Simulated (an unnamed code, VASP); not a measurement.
TaN: VASP beside the unnamed code

File INCAR:

```
  PREC = Accurate
  ENCUT = 700
  EDIFF = 1E-6
  ISMEAR = 0
  SIGMA = 0.15
  LREAL = False
  LASPH = True
  NELM = 120
  ALGO = Normal
  ISIF = 2
  LWAVE = False
  LCHARG = False
  GGA = PS
  NBANDS = 16
  GGA_COMPAT = False
```

KPOINTS

```
Automatic mesh
0
Gamma
  20 20 20
```

File POSCAR:

```
TaN
1.0
    0.1790455161      2.2609701223      2.2609701223
    2.2609701223      0.1790455161      2.2609701223
    2.2609701223      2.2609701223      0.1790455161
Ta N
1 1
Direct
    0.5000000000      0.5000000000      0.5000000000
    0.0000000000      0.0000000000      0.0000000000
```

Input for the unnamed code:

```yaml
crystal:
  lattice:
    - [0.1790455161, 2.2609701223, 2.2609701223]
    - [2.2609701223, 0.1790455161, 2.2609701223]
    - [2.2609701223, 2.2609701223, 0.1790455161]
  atoms:
    - { symbol: Ta, position: [0.5, 0.5, 0.5] }
    - { symbol: "N", position: [0.0, 0.0, 0.0] }
basis:
  ecutwfc: 520.0
kpoints:
  mp_grid: { grid: [20, 20, 20] }
hamiltonian:
  xc: pbesol
  pseudopotentials: { kind: paw, paw: { folder: soft_1 } }
scf:
  occupations: { method: gaussian, width: 0.15 }
output:
  forces: true
  stress: true
  eigenvalues: true
```

Alike in both runs: task single point; functional PBEsol; k mesh 20 × 20 × 20; occupations gaussian, width 0.15 eV; no spin polarisation.

|  | VASP | unnamed code |
| --- | --- | --- |
| version | VASP 6.6.1 | unnamed code |
| potentials or method | VASP PAW PBE potentials, release 64 (Ta_sv_GW, N) | scalar-relativistic, plane waves, PAW |
| plane-wave cutoff (eV) | 700 | 520 |
| valence electrons in the cell | 18 | 18 |

|  | VASP | unnamed code | unnamed code less VASP |
| --- | --- | --- | --- |
| gap on the k mesh at the Fermi level (eV) | none | none | - |
| pressure (GPa) | 11.3 | 10.9 | -0.34 |
| traceless stress, the component that is largest in VASP (GPa) | -5.09 | -5.16 | -0.072 |

VASP's potentials were made for PBE, not for PBEsol, and the unnamed code warns of the same on its side. A gap of «none» marks a metal or a gap that the smearing closes.

Spin-orbit coupling is off throughout.

Cost of the runs:

- unnamed code: 5.9 s of wall time on 1 thread of an AMD EPYC 9R45 (Zen 5), started by `dft run input.yaml --threads 1 --pin off --max-ram 2048MiB --backend cpu --events-out ev --progress --plain --runs-dir out`.

Each run was timed once on a shared host, so it is rough. A run may also have computed things that aren't shown. The unnamed code was a development build. These times show the scale of the cost.
